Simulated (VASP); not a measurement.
Write the native input for VASP 6.6.1 that does the following.

| Quantity | Value |
| --- | --- |
| Task | single point |
| Functional | r2SCAN |
| Potentials or basis | VASP PAW PBE potentials, release 64 (Cr_pv, Rh_pv, F) |
| Cutoff | 520 eV |
| k mesh | 5 × 5 × 5 |
| Occupations | fermi-dirac, width 0.1 eV |
| Spin | no spin polarisation |
| Hubbard terms | Cr d U = 3.34 eV, J = 0.42 eV |
| Dipole correction | no |
| LDAUTYPE | 1 |
| Hund's J | 0.42 |
| Further INCAR settings | ALGO = Normal; EDIFF = 1e-07; NBANDS = 44 |

Crystal: CrRhF6.

```xyz
8
Lattice="4.9850 0.0000 0.0000 -2.4925 4.3171 0.0000 0.0000 -2.8781 4.7218" Properties=species:S:1:pos:R:3 pbc="T T T"
Cr    0.0000    0.0000    0.0000
Rh    2.4925   -1.4390    2.3609
F     0.9559   -1.4058    3.4757
F     0.7395    1.5307    3.4757
F     3.2896   -0.1249    3.4757
F     1.5366    2.8448    1.2461
F     1.7530   -0.0917    1.2461
F    -0.7971    1.5639    1.2461
```

One way to write it, as run:

POSCAR

```
CrRhF6
1.0
    4.9849505400      0.0000000000      0.0000000000
   -2.4924752700      4.3170976000      0.0000000000
    0.0000000000     -2.8780617200      4.7217517800
Cr Rh F
1 1 6
Direct
    0.0000000000      0.0000000000      0.0000000000
    0.5000000000      0.0000000000      0.5000000000
    0.2743000000      0.1651000000      0.7361000000
    0.5710000000      0.8453000000      0.7361000000
    0.8908000000      0.4618000000      0.7361000000
    0.7257000000      0.8349000000      0.2639000000
    0.4290000000      0.1547000000      0.2639000000
    0.1092000000      0.5382000000      0.2639000000
```

INCAR.step1

```
PREC = Accurate
ENCUT = 520
ISMEAR = -5
SIGMA = 0.1
LREAL = F
LASPH = T
NELM = 150
LMAXMIX = 4
LDAU = T
LDAUTYPE = 1
LDAUL = 2 -1 -1
LDAUU = 3.34 0 0
LDAUJ = 0.42 0 0
NBANDS = 44
GGA = PE
ALGO = Normal
EDIFF = 1E-4
LWAVE = T
LCHARG = F
```

INCAR.step2

```
PREC = Accurate
ENCUT = 520
EDIFF = 1E-7
ISMEAR = -1
SIGMA = 0.1
LREAL = F
LASPH = T
NELM = 150
ALGO = Normal
ISIF = 2
LWAVE = F
LCHARG = F
LMAXMIX = 4
LDAU = T
LDAUTYPE = 1
LDAUL = 2 -1 -1
LDAUU = 3.34 0 0
LDAUJ = 0.42 0 0
LDAUPRINT = 1
METAGGA = R2SCAN
LMIXTAU = T
LORBIT = 11
NBANDS = 44
ISTART = 1
```

KPOINTS

```
regular mesh
0
Gamma
  5 5 5
```

Potentials or basis: VASP PAW PBE potentials, release 64 (Cr_pv, Rh_pv, F).

The run is started by

```bash
$ cat potpaw_PBE.64/Cr_pv/POTCAR potpaw_PBE.64/Rh_pv/POTCAR potpaw_PBE.64/F/POTCAR > POTCAR
$ cp INCAR.step1 INCAR
$ mpirun -np 1 vasp_std > vasp.out
$ cp INCAR.step2 INCAR
$ mpirun -np 1 vasp_std > vasp.out
```

Results of the run:

* Pressure: -2.8 GPa
* Largest force: 2.106 eV/Å
* Band gap on the k mesh: zero (an odd number of electrons rules out a gap without spin polarisation)
* Valence electrons inside the program's atomic spheres: Cr 10.12; Rh 13.58; F 6.10

Caveat: the PAW data sets were made with another functional, which shifts forces and pressure a little; an odd number of electrons without spin polarisation forces a metal; a magnetic or distorted state may lie lower; the run has no spin polarisation; U without spin polarisation on a metal has little footing.

It took 4.8 min on 1 thread of Intel(R) Xeon(R) 6975P-C (Granite Rapids), with other jobs on the host, peak memory 0.32 GiB.
